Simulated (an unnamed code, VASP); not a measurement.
# Sc in VASP and in the unnamed code

The input INCAR:

```
PREC = Accurate ; ENCUT = 520
EDIFF = 1E-6 ; ISMEAR = 0
SIGMA = 0.15 ; LREAL = False
LASPH = True ; NELM = 80
ALGO = Normal ; ISIF = 2
LWAVE = False ; LCHARG = True
GGA = PS ; LELF = True
LVHAR = True ; NBANDS = 12
```

KPOINTS

```
regular mesh
0
Gamma
  18 18 18
```

File POSCAR:

```
Sc
1.0
    0.0000000000      2.2705000000      2.2023850000
    2.2705000000      0.0000000000      2.2023850000
    2.2705000000      2.2705000000      0.0000000000
Sc
1
Direct
    0.0000000000      0.0000000000      0.0000000000
```

Input for the unnamed code:

```yaml
crystal:
  lattice:
    - [0.0, 2.2705, 2.202385]
    - [2.2705, 0.0, 2.202385]
    - [2.2705, 2.2705, 0.0]
  atoms:
    - { symbol: Sc, position: [0.0, 0.0, 0.0] }
basis:
  ecutwfc: 420
kpoints:
  mp_grid: { grid: [18, 18, 18] }
hamiltonian:
  xc: pbesol
scf:
  occupations: { method: gaussian, width: 0.15 }
output:
  forces: true
  stress: true
  eigenvalues: true
```

Change from the starting cell: strain +0.000 along x and y, -0.030 along z, atoms carried along.

Alike in both runs: task single point; functional PBEsol; k mesh 18 × 18 × 18; occupations gaussian, width 0.15 eV; no spin polarisation.

```csv
,VASP,unnamed code
version,VASP 6.6.1,unnamed code
potentials or method,"VASP PAW PBE potentials, release 64 (Sc_sv)","scalar-relativistic, plane waves, PAW"
plane-wave cutoff (eV),520,420
valence electrons in the cell,11,11
```

VASP gave:

```
gap on the k mesh at the Fermi level (eV)                     : none
pressure (GPa)                                                : 2.2
traceless stress, the component that is largest in VASP (GPa) : 0.59
```

Problem. Estimate the unnamed code's values.

Solution. gap on the k mesh at the Fermi level (eV): none; pressure (GPa): 2.2; traceless stress, the component that is largest in VASP (GPa): 0.58.

VASP's potentials were made for PBE, not for PBEsol. A gap of «none» marks a metal or a gap that the smearing closes.

Cost of the runs:

|  | VASP | unnamed code |
| --- | --- | --- |
| wall time | not given | 3.9 s |
| run on | 1 core | 1 thread |
| processor | Intel Xeon 6975P-C (Granite Rapids) | Arm Neoverse V2 |
| launch command | `mpirun -np 1 vasp_std > vasp.out` | `dft run input.yaml --threads 1 --pin off --max-ram 2560MiB --backend cpu --events-out ev --progress --plain --runs-dir out` |

Each run was timed once on a shared host, so it is rough. A run may also have computed things that aren't shown. The unnamed code was a development build.
